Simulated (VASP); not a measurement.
A run of VASP 6.6.1 is set up as follows.

INCAR

```
ALGO = Normal
EDIFF = 1E-6
ENCUT = 500
GGA = PE
GGA_COMPAT = F
ISIF = 2
ISMEAR = -1
LASPH = T
LCHARG = T
LELF = T
LREAL = F
LVHAR = T
LWAVE = F
NBANDS = 8
NELM = 120
PREC = Accurate
SIGMA = 0.05
```

The input KPOINTS:

```
k-points
0
Gamma
  15 15 15
```

The input POSCAR:

```
Al
1.0
    2.7215709975      0.0000000000      0.0000000000
    0.0000000000      2.7215709975      0.0000000000
    0.0000000000      0.0000000000      2.7215709975
Al
1
Direct
    0.0000000000      0.0000000000      0.0000000000
```

Potentials or basis: VASP PAW PBE potentials, release 64 (Al).

The run is started by

```console
$ cat potpaw_PBE.64/Al/POTCAR > POTCAR
$ mpirun -np 1 vasp_std > vasp.out
```

(1) What does it give for the pressure?

Answers

(1) 0.0 GPa.

Timing: the PBE single point behind this took 16 s of wall time on one MPI rank of Intel Xeon 8259CL. The host was shared, so the time is rough.
